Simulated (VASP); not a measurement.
# FeSi2 (P4/mmm) in VASP: further runs

FeSi2 is run at these levels: PBEsol; tasks: relaxation of the atoms, single point.

Everything below comes from runs of VASP 6.6.1. Logs are shortened: lines on timing, memory, paths and dates and some standing lists are left out, and cuts for length are marked.

### Step 1. The cell of the first run

It takes space group P4/mmm (No. 123, tetragonal). The conventional cell has a = 2.623 Å, b = 2.623 Å, c = 5.004 Å, α = 90.00°, β = 90.00°, γ = 90.00°. Fe (site symmetry 4/mmm) has 8 Si at 2.30 Å and 4 Fe at 2.62 Å within 3.0 Å. Si (site symmetry 4mm) has 6 Si at 2.28 to 2.73 Å and 4 Fe at 2.30 Å within 3.0 Å.

### Step 2. Relaxation of the atoms, PBEsol (equal strain along all axes, cell held: -2.0 %)

File INCAR:

```
PREC = Accurate ; ENCUT = 520
EDIFF = 1E-6 ; ISMEAR = 0
SIGMA = 0.1 ; LREAL = False
LASPH = True ; NELM = 80
ALGO = Normal ; ISIF = 2
LWAVE = False ; LCHARG = False
GGA = PS ; IBRION = 2
NSW = 60 ; EDIFFG = -0.008
```

File KPOINTS:

```
Automatic mesh
0
Gamma
  16 16 8
```

File POSCAR:

```
FeSi2
1.0
    2.6227559415      0.0000000000      0.0000000000
    0.0000000000      2.6227559415      0.0000000000
    0.0000000000      0.0000000000      5.0042351245
Fe Si
1 2
Direct
    0.0000000000      0.0000000000      0.0000000000
    0.5000000000      0.5000000000      0.2726834013
    0.5000000000      0.5000000000      0.7273165987
```

Potentials or basis: VASP PAW PBE potentials, release 64 (Fe, Si).

The run is started by

```
> cat potpaw_PBE.64/Fe/POTCAR potpaw_PBE.64/Si/POTCAR > POTCAR
> mpirun -np 1 vasp_std > vasp.out
```

OUTCAR:

```text
PREC = Accurate
   ENCUT = 520
   EDIFF = 1E-6
   ISMEAR = 0
   LREAL = False
   LASPH = True
   NELM = 80
   ISIF = 2
   GGA = PS
   IBRION = 2
   NSW = 60
   EDIFFG = -0.008

 ion  position               nearest neighbor table
   1  0.000  0.000  0.000-   2 2.30   3 2.30   2 2.30   3 2.30   2 2.30   3 2.30   2 2.30   3 2.30

   2  0.500  0.500  0.273-   3 2.28   1 2.30   1 2.30   1 2.30   1 2.30   3 2.73
   3  0.500  0.500  0.727-   2 2.28   1 2.30   1 2.30   1 2.30   1 2.30   2 2.73

  LATTYP: Found a simple tetragonal cell.
 ALAT       =     2.6227559415
 C/A-ratio  =     1.9080064009

  Lattice vectors:

 A1 = (   2.6227559415,   0.0000000000,   0.0000000000)
 A2 = (   0.0000000000,   2.6227559415,   0.0000000000)
 A3 = (   0.0000000000,   0.0000000000,   5.0042351245)

Analysis of symmetry for initial positions (statically):
=====================================================================
 Subroutine PRICEL returns:
 Original cell was already a primitive cell.

 Routine SETGRP: Setting up the symmetry group for a
 simple tetragonal supercell.

 Subroutine GETGRP returns: Found 16 space group operations
 (whereof 16 operations were pure point group operations)
 out of a pool of 16 trial point group operations.

The static configuration has the point symmetry D_4h.

Analysis of symmetry for dynamics (positions and initial velocities):
=====================================================================
 Subroutine PRICEL returns:
 Original cell was already a primitive cell.

 Routine SETGRP: Setting up the symmetry group for a
 simple tetragonal supercell.

 Subroutine GETGRP returns: Found 16 space group operations
 (whereof 16 operations were pure point group operations)
 out of a pool of 16 trial point group operations.

The dynamic configuration has the point symmetry D_4h.

 Subroutine INISYM returns: Found 16 space group operations
 (whereof 16 operations are pure point group operations),
 and found     1 'primitive' translations

----------------------------------------------------------------------------------------

                                     Primitive cell

  volume of cell :      34.4234

  direct lattice vectors                    reciprocal lattice vectors
     2.622755941  0.000000000  0.000000000     0.381278328  0.000000000  0.000000000
     0.000000000  2.622755941  0.000000000     0.000000000  0.381278328  0.000000000
     0.000000000  0.000000000  5.004235125     0.000000000  0.000000000  0.199830738

  length of vectors
     2.622755941  2.622755941  5.004235125     0.381278328  0.381278328  0.199830738

  position of ions in fractional coordinates (direct lattice)
     0.000000000  0.000000000  0.000000000
     0.500000000  0.500000000  0.272683401
     0.500000000  0.500000000  0.727316599

  ion indices of the primitive-cell ions
   primitive index   ion index
                 1           1
                 2           2
                 3           3

----------------------------------------------------------------------------------------

 KPOINTS: Automatic mesh

Automatic generation of k-mesh.
 Grid dimensions read from file:
 generate k-points for:   16   16    8

 Generating k-lattice:

  Cartesian coordinates                     Fractional coordinates (reciprocal lattice)
     0.023829895  0.000000000  0.000000000     0.062500000  0.000000000  0.000000000
     0.000000000  0.023829895  0.000000000     0.000000000  0.062500000  0.000000000
     0.000000000  0.000000000  0.024978842     0.000000000  0.000000000  0.125000000

  Length of vectors
     0.023829895  0.023829895  0.024978842

  Shift w.r.t. Gamma in fractional coordinates (k-lattice)
     0.000000000  0.000000000  0.000000000

 Subroutine IBZKPT returns following result:
 ===========================================

 Found    225 irreducible k-points:

 Following reciprocal coordinates:
            Coordinates               Weight
  0.000000  0.000000  0.000000      1.000000
  0.062500  0.000000  0.000000      4.000000
  0.125000  0.000000  0.000000      4.000000
  0.187500  0.000000  0.000000      4.000000
  0.250000  0.000000  0.000000      4.000000
  0.312500  0.000000  0.000000      4.000000
[... 16 lines left out ...]
  0.437500  0.125000  0.000000      8.000000
  0.500000  0.125000  0.000000      4.000000
 [... further k-points ...]
   k-points           NKPTS =    225   k-points in BZ     NKDIM =    225   number of bands    NBANDS=     12
   number of dos      NEDOS =    301   number of ions     NIONS =      3
   total plane-waves  NPLWV =  16000
   dimension x,y,z NGX =    20 NGY =   20 NGZ =   40
   dimension x,y,z NGXF=    40 NGYF=   40 NGZF=   80
   ions per type =               1   2
   NGX,Y,Z   is equivalent  to a cutoff of  12.68, 12.68, 13.29 a.u.
   NGXF,Y,Z  is equivalent  to a cutoff of  25.35, 25.35, 26.58 a.u.
 SYSTEM =  unknown system
   PREC   = accura    normal or accurate (medium, high low for compatibility)
   ISTART =      0    job   : 0-new  1-cont  2-samecut
   ICHARG =      2    charge: 1-file 2-atom 10-const
   ISPIN  =      1    spin polarized calculation?
   LNONCOLLINEAR =      F non collinear calculations
   LSORBIT =      F    spin-orbit coupling
   LASPH  =      T    aspherical Exc in radial PAW
   ENCUT  =  520.0 eV  38.22 Ry    6.18 a.u.   4.88  4.88  9.30*2*pi/ulx,y,z
   NELM   =     80;   NELMIN=  2; NELMDL= -5     # of ELM steps
   EDIFF  = 0.1E-05   stopping-criterion for ELM
   LREAL  =      F    real-space projection
   EDIFFG = -.8E-02   stopping-criterion for IOM
   NSW    =     60    number of steps for IOM
   IBRION =      2    ionic relax: 0-MD 1-quasi-New 2-CG
   NFREE  =      1    steps in history (QN), initial steepest desc. (CG)
   ISIF   =      2    stress and relaxation
   ISYM   =      2    0-nonsym 1-usesym 2-fastsym
   POTIM  = 0.5000    time-step for ionic-motion
   TEBEG  =    0.0;   TEEND  =   0.0 temperature during run
   PSTRESS=    0.0 pullay stress
   NELECT =      16.0000    total number of electrons
   NUPDOWN=      -1.0000    fix difference up-down
   EMIN   =  10.00;   EMAX   =-10.00  energy-range for DOS
   EFERMI =   0.00;   METHOD = LEGACY
   ISMEAR =     0;   SIGMA  =   0.10  broadening in eV -4-tet -1-fermi 0-gaus
   EFERMI_NEDOS =   21; number of points for ismear=-14 and -15
   IALGO  =     38    algorithm
   IMIX   =      4    mixing-type and parameters
     AMIX     =   0.40;   BMIX     =  1.00
     AMIX_MAG =   1.60;   BMIX_MAG =  1.00
  volume/ion in A,a.u.               =      11.47        77.43
  Fermi-wavevector in a.u.,A,eV,Ry     =   1.268130  2.396418 21.880249  1.608153
  Thomas-Fermi vector in A             =   2.401241
   LORBIT       =      0    0 simple, 1 ext, 2 COOP (PROOUT), +10 PAW based schemes
   GGA     = PS    functional components
   LHFCALC =     F    Hartree Fock is set to
   AEXX    =    0.0000 exact exchange contribution
   IVDW    =     0    specifies the selected vdW correction
   LEPSILON=     F    determine dielectric tensor
   LRPA    =     F    only Hartree local field effects (RPA)
 conjugate gradient relaxation of ions
 non-spin polarized calculation
 Gauss-broadening in eV      SIGMA  =   0.10
  energy-cutoff  :      520.00
  volume of cell :       34.42
 maximum number of plane-waves:       944
 NGX is ok and might be reduce to    20
   NGX =  9   NGY =  9   NGZ = 19

--------------------------------------- Ionic step        1  -------------------------------------------

 number of electron      16.0000006 magnetization

 Free energy of the ion-electron system (eV)
  ---------------------------------------------------
  ext. energy  EPLUGINS =         0.00000000
  ---------------------------------------------------
  free energy    TOTEN  =       -21.85869750 eV

  energy without entropy =      -21.85422539  energy(sigma->0) =      -21.85646144

------------------------ aborting loop because EDIFF is reached ----------------------------------------

  FORCE on cell =-STRESS in cart. coord.  units (eV):
  Direction    XX          YY          ZZ          XY          YZ          ZX
  --------------------------------------------------------------------------------------
  -------------------------------------------------------------------------------------
  Total        2.9312071      2.9312071      3.5519618     -0.0000000      0.0000000     -0.0000000
  in kB      136.4280322    136.4280322    165.3200014     -0.0000000      0.0000000     -0.0000000
  external PRESSURE =     146.0586886 kB  Pullay stress =       0.0000000 kB
[... 59 lines left out ...]
  energy  without entropy=      -21.8542603274  energy(sigma->0) =      -21.85652129

--------------------------------------- Ionic step        3  -------------------------------------------

 number of electron      16.0000006 magnetization

 Free energy of the ion-electron system (eV)
  ---------------------------------------------------
  ext. energy  EPLUGINS =         0.00000000
  ---------------------------------------------------
  free energy    TOTEN  =       -21.85938339 eV

  energy without entropy =      -21.85489046  energy(sigma->0) =      -21.85713692

 E-fermi :  10.8416     XC(G=0): -12.4090

 val. band max:       10.8364738746   @ k =   0.5000   0.3750   0.0000
 cond. band min:      10.8418283987   @ k =   0.4375   0.2500   0.0000
 fundamental gap:      0.0053545241
 Fermi energy:        10.8416384067

 k-point     1 :       0.0000    0.0000    0.0000
  band No.  band energies     occupation
      1      -3.6745      2.00000
      2       1.4353      2.00000
      3       2.4072      2.00000
      4       6.9361      2.00000
      5       9.0070      2.00000
      6       9.2407      2.00000
      7       9.2407      2.00000
      8      10.2119      2.00000
      9      15.7773      0.00000
     10      15.7773      0.00000
     11      17.7943      0.00000
     12      18.0462      0.00000
[... 331 lines left out ...]
 k-point    24 :       0.5000    0.1250    0.0000
  band No.  band energies     occupation
      1       0.8681      2.00000
      2       2.7562      2.00000
      3       3.8622      2.00000
      4       6.0783      2.00000
      5       6.6994      2.00000
      6       7.6519      2.00000
      7       8.8005      2.00000
      8      10.0157      2.00000
      9      10.9331      0.19571
     10      12.6656      0.00000
     11      13.2982      0.00000
     12      16.4109      0.00000

 [... further k-points ...]

------------------------ aborting loop because EDIFF is reached ----------------------------------------

  FORCE on cell =-STRESS in cart. coord.  units (eV):
  Direction    XX          YY          ZZ          XY          YZ          ZX
  --------------------------------------------------------------------------------------
  -------------------------------------------------------------------------------------
  Total        2.8543743      2.8543743      3.5821928      0.0000000      0.0000000      0.0000000
  in kB      132.8519841    132.8519841    166.7270519      0.0000000      0.0000000      0.0000000
  external PRESSURE =     144.1436734 kB  Pullay stress =       0.0000000 kB
[... 18 lines left out ...]
  FREE ENERGIE OF THE ION-ELECTRON SYSTEM (eV)
  ---------------------------------------------------
  free  energy   TOTEN  =       -21.8593833874 eV

  energy  without entropy=      -21.8548904592  energy(sigma->0) =      -21.85713692

 reached required accuracy - stopping structural energy minimisation
```

Wall time 83 s (1 thread of Intel Xeon Platinum 8488C (Sapphire Rapids), shared host); peak memory 0.22 GiB.

What came out:

| Quantity | Value |
| --- | --- |
| Free energy | -21.8594 eV |
| Energy gained by relaxing | 0.2 meV/atom |
| Ionic steps | 3 |
| Pressure after relaxing | 14.4 GPa |
| Band gap on the k mesh | zero (bands 8 and 9 overlap by 0.44 eV) |

Step by step:
```csv
step,energy change (eV),largest force (eV/Å),pressure (GPa)
1,0.0000,0.1658,14.61
2,-0.0001,0.1565,14.38
3,-0.0007,0.0005,14.41
```

Final structure:
```cif
data_structure
_symmetry_space_group_name_H-M 'P 1'
_symmetry_Int_Tables_number 1
_cell_length_a 2.6228
_cell_length_b 2.6228
_cell_length_c 5.0042
_cell_angle_alpha 90.000
_cell_angle_beta 90.000
_cell_angle_gamma 90.000
_cell_volume 34.42
loop_
_atom_site_label
_atom_site_type_symbol
_atom_site_fract_x
_atom_site_fract_y
_atom_site_fract_z
_atom_site_occupancy
Fe1 Fe 0.00000 0.00000 0.00000 1
Si1 Si 0.50000 0.50000 0.27351 1
Si2 Si 0.50000 0.50000 0.72649 1
```

Levels at points of the mesh, in eV from the Fermi level:
| k point | band 5 | band 6 | band 7 | band 8 | band 9 | band 10 | band 11 | band 12 |
| --- | --- | --- | --- | --- | --- | --- | --- | --- |
| (0.00, 0.00, 0.00) | -1.83 | -1.60 | -1.60 | -0.63 | 4.94 | 4.94 | 6.95 | 7.20 |
| (0.50, 0.00, 0.00) | -3.97 | -3.50 | -2.20 | -1.17 | 0.10 | 1.80 | 2.39 | 8.03 |
| (0.50, 0.50, 0.00) | -4.65 | -3.30 | -2.51 | 0.25 | 1.14 | 2.68 | 2.92 | 2.92 |
| (0.00, 0.00, 0.50) | -2.48 | -1.65 | -1.65 | -0.63 | 2.81 | 6.22 | 6.22 | 6.32 |
| (0.50, 0.00, 0.50) | -3.42 | -2.67 | -2.19 | -1.18 | 0.73 | 2.63 | 4.90 | 5.32 |
| (0.50, 0.50, 0.50) | -3.36 | -3.36 | -1.97 | 0.25 | 0.27 | 0.27 | 0.91 | 3.45 |

Caveat: the cell differs from its parent crystal (equal strain along all axes, cell held: -2.0 %); the PAW data sets were made with another functional, which shifts forces and pressure a little; the run has no spin polarisation. Spin polarisation is off, so any magnetic state and its effect on volume and gap are missing.

### Step 3. Single point, PBEsol (biaxial strain in the a-b plane: -3.0 %, then relaxed in part)

INCAR, as its differences from that of step 2:

```diff
@@ -6,3 +6,2 @@
 LWAVE = False ; LCHARG = False
-GGA = PS ; IBRION = 2
-NSW = 60 ; EDIFFG = -0.008
+GGA = PS ; NBANDS = 15
```

KPOINTS is that of step 2.

File POSCAR:

```
FeSi2
1.0
    2.5959931284      0.0000000000      0.0000000000
    0.0000000000      2.5959931284      0.0000000000
    0.0000000000      0.0000000000      5.1753368746
Fe Si
1 2
Direct
    0.0000000000      0.0000000000      0.0000000000
    0.5000000000      0.5000000000      0.2747361829
    0.5000000000      0.5000000000      0.7252638171
```

Potentials or basis: VASP PAW PBE potentials, release 64 (Fe, Si).

The run is started by

```
> cat potpaw_PBE.64/Fe/POTCAR potpaw_PBE.64/Si/POTCAR > POTCAR
> mpirun -np 1 vasp_std > vasp.out
```

It took 62 s on 1 thread of AMD EPYC 7R13 (Zen 3), shared host; peak memory 0.2 GiB.

The run converged. Its results:

```yaml
Free_energy: -21.8595 eV
Pressure: 9.8 GPa
Largest_force: 0.030 eV/Å
Band_gap_on_the_k_mesh: zero (bands 8 and 9 overlap by 0.61 eV)
```

Forces in eV/Å, atoms in the order of the input:
```
Fe   0.000  0.000  0.000
Si   0.000  0.000  0.030
Si   0.000  0.000 -0.030
```

Stress tensor (GPa, compression positive):
```
14.47  0.00  0.00
 0.00 14.47  0.00
 0.00  0.00  0.55
```

Levels at points of the mesh, in eV from the Fermi level:
```tsv
k point	band 4	band 5	band 6	band 7	band 8	band 9	band 10	band 11	band 12	band 13
(0.00, 0.00, 0.00)	-3.77	-2.06	-1.48	-1.48	-0.41	5.41	5.41	5.63	7.27	8.06
(0.50, 0.00, 0.00)	-4.52	-4.36	-3.43	-1.94	-1.04	0.04	1.42	2.36	8.03	9.67
(0.50, 0.50, 0.00)	-4.47	-4.47	-3.05	-2.51	0.43	0.94	2.77	2.99	2.99	3.24
(0.00, 0.00, 0.50)	-3.75	-3.08	-1.52	-1.52	-0.41	2.20	6.44	6.63	6.63	7.36
(0.50, 0.00, 0.50)	-6.78	-3.56	-2.72	-1.93	-1.05	0.87	2.19	4.31	5.00	7.61
(0.50, 0.50, 0.50)	-4.12	-3.23	-3.23	-2.04	0.17	0.17	0.43	0.87	3.43	4.29
```

Caveat: the cell differs from its parent crystal (biaxial strain in the a-b plane: -3.0 %, then relaxed in part); the stress differs along the axes, from 1 to 14 GPa; the PAW data sets were made with another functional, which shifts forces and pressure a little; the run has no spin polarisation. Spin polarisation is off, so any magnetic state and its effect on volume and gap are missing.

### Step 4. Single point, PBEsol (biaxial strain in the a-b plane: -3.0 %)

File INCAR:

```
SYSTEM = FeSi2
  PREC = Accurate
  ENCUT = 520
  EDIFF = 1E-6
  ISMEAR = 0
  SIGMA = 0.1
  LREAL = .False.
  LASPH = .True.
  NELM = 60
  ALGO = Normal
  ISIF = 2
  LWAVE = .False.
  LCHARG = .True.
  GGA = PS
  LELF = .True.
  LVHAR = .True.
  NBANDS = 15
```

File KPOINTS:

```
regular mesh
0
Gamma
  16 16 8
  0 0 0
```

File POSCAR:

```
FeSi2
1.0
    2.5959931284      0.0000000000      0.0000000000
    0.0000000000      2.5959931284      0.0000000000
    0.0000000000      0.0000000000      5.1982768917
Fe Si
1 2
Direct
    0.0000000000      0.0000000000      0.0000000000
    0.5000000000      0.5000000000      0.2738005344
    0.5000000000      0.5000000000      0.7261994656
```

The run is started by

```
> cat potpaw_PBE.64/Fe/POTCAR potpaw_PBE.64/Si/POTCAR > POTCAR
> mpirun -np 1 vasp_std > vasp.out
```

Run time: 66 s. Hardware: 1 thread of AMD EPYC 7R13 (Zen 3), shared host; peak memory 0.2 GiB.

Results (log left out):

```yaml
Free_energy: -21.8580 eV
Pressure: 8.9 GPa
Largest_force: 0.187 eV/Å
Band_gap_on_the_k_mesh: zero (bands 8 and 9 overlap by 0.59 eV)
```

Forces on the atoms (eV/Å):
```
Fe   0.000  0.000  0.000
Si   0.000  0.000  0.187
Si   0.000  0.000 -0.187
```

Stress tensor (GPa, compression positive):
```
14.23  0.00  0.00
 0.00 14.23  0.00
 0.00  0.00 -1.73
```

Levels at points of the mesh, in eV from the Fermi level:
```tsv
k point	band 6	band 7	band 8	band 9	band 10	band 11
(0.00, 0.00, 0.00)	-1.49	-1.49	-0.41	5.44	5.44	5.48
(0.50, 0.00, 0.00)	-3.43	-1.94	-1.05	0.03	1.36	2.35
(0.50, 0.50, 0.00)	-2.98	-2.50	0.43	0.89	2.78	3.01
(0.00, 0.00, 0.50)	-1.52	-1.52	-0.41	2.11	6.47	6.62
(0.50, 0.00, 0.50)	-2.73	-1.94	-1.06	0.86	2.10	4.27
(0.50, 0.50, 0.50)	-3.25	-2.05	0.20	0.20	0.43	0.89
```

Caveat: the cell differs from its parent crystal (biaxial strain in the a-b plane: -3.0 %); the stress differs along the axes, from -2 to 14 GPa; the PAW data sets were made with another functional, which shifts forces and pressure a little; the run has no spin polarisation. Spin polarisation is off, so any magnetic state and its effect on volume and gap are missing.

### Step 5. Summary

| task | cell | gap on the mesh (eV) | pressure (GPa) | largest force (eV/Å) |
| --- | --- | --- | --- | --- |
| relaxation of the atoms | atoms relaxed from a = 2.623, b = 2.623, c = 5.004 Å, 3 atoms, atomic positions A | none | 14.4 | - |
| single point | a = 2.596, b = 2.596, c = 5.175 Å, 3 atoms, atomic positions B | none | 9.8 | 0.03 |
| single point | a = 2.596, b = 2.596, c = 5.198 Å, 3 atoms, atomic positions C | none | 8.9 | 0.19 |

Alike in all rows: level PBEsol; potentials or basis VASP PAW PBE potentials, release 64 (Fe, Si); no spin polarisation; k mesh 16 × 16 × 8; cutoff (eV) 520; smearing gaussian 0.1 eV.

Caveats: the PAW data sets were made with another functional, which shifts forces and pressure a little; the run has no spin polarisation; the stress differs along the axes, from 1 to 14 GPa (at least some runs); the stress differs along the axes, from -2 to 14 GPa (at least some runs).

Absolute energies hang on the potentials; compare differences alone.
